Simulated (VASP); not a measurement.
## SiGe: single point with PBE+D3(BJ)

System: SiGe, a slab with vacuum.

```
Si Ge
1.0
     3.92065    0.00000    0.00000
    -1.96033    3.39538    0.00000
     0.00000    0.00000   18.67602
Si Ge
2 2
Direct
  0.33333 0.66667 0.27244
  0.33333 0.16667 0.51810
  0.66667 0.33333 0.24095
  0.66667 0.83333 0.48661
```

This cell differs from its parent crystal: layers slid over each other.

```json
{
  "Program": "VASP 6.6.1",
  "Task": "single point",
  "Functional": "PBE",
  "Dispersion": "D3(BJ)",
  "Potentials or basis": "VASP PAW PBE potentials, release 64 (Si, Ge_d)",
  "Cutoff": "410 eV",
  "k mesh": "9 × 9 × 1",
  "Occupations": "gaussian, width 0.1 eV",
  "Spin": "no spin polarisation",
  "Dipole correction": "yes",
  "Further INCAR settings": "ALGO = Normal; EDIFF = 1e-06; NBANDS = 26; NELMDL = -8"
}
```

* Largest force: 0.166 eV/Å
* Band gap on the k mesh: 0.16 eV
* Dispersion energy per atom: -0.218 eV

Forces on the atoms (eV/Å):
```
Si   0.030  0.017  0.162
Si   0.003  0.002 -0.042
Ge   0.001  0.001  0.037
Ge  -0.034 -0.020 -0.158
```

Levels at points of the mesh, in eV from the valence-band top:
```
           k point  band 16  band 17  band 18  band 19  band 20  band 21
(0.00, 0.00, 0.00)    -0.72    -0.70    -0.68     1.35     1.38     2.18
```

Run time: 5.8 min on 1 thread of Intel Xeon 8259CL, on a shared host, peak memory 0.36 GiB.

Caveat: the cell differs from its parent crystal (layers slid over each other); semilocal functionals underestimate gaps, and a narrow one can read as zero.
